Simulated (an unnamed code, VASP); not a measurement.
## Two plane-wave programs on WSe

```
W Se
1.0
     0.00000    2.61556    2.61556
     2.61556    0.00000    2.61556
     2.61556    2.61556    0.00000
W Se
1 1
Cartesian
  0.0000 0.0000 0.0000
  2.6156 2.6156 2.6156
```

Alike in both runs: task single point; functional PBE; k mesh 14 × 14 × 14; occupations gaussian, width 0.05 eV; collinear spin; Hubbard terms W d U = 4.0 eV.

|  | VASP | unnamed code |
| --- | --- | --- |
| version | VASP 6.6.1 | unnamed code |
| potentials or method | VASP PAW PBE potentials, release 64 (W_sv, Se) | scalar-relativistic, plane waves, PAW |
| plane-wave cutoff (eV) | 520 | 420 |
| valence electrons in the cell | 20 | 30 |

|  | VASP | unnamed code | unnamed code less VASP |
| --- | --- | --- | --- |
| gap on the k mesh at the Fermi level (eV) | none | none | - |
| pressure (GPa) | 19.7 | 23.7 | +3.96 |
| net moment per atom (μB) | 1.48 | 1.68 | +0.204 |
| size of the moment on the site where the two differ most (μB) | 2.51 | 2.35 | -0.160 |

The net moments are unlike, so the other rows may belong to different states. Site moments also hang on the region over which each program counts them. The programs project onto different local orbitals, so the same U acts differently, and such runs can settle in different states. A gap of «none» marks a metal or a gap that the smearing closes. VASP's potentials hold 20 valence electrons a cell and the unnamed code's 30, so a difference there can come from the potentials and not from the codes. The unnamed code's warnings: filled band counts differ across k points.

Neither program's run includes spin-orbit coupling.

Time and hardware:

- unnamed code: 28 s of wall time on 1 thread of an Intel Xeon at 2.7 GHz, started by `dft run input.yaml --threads 1 --pin off --max-ram 2560MiB --backend cpu --events-out ev --progress --plain --runs-dir out`.

Each time is that of a single run on a host shared with other jobs, which can slow it. A run may also have computed things that aren't shown. The unnamed code was a development build. These times show the scale of the cost.
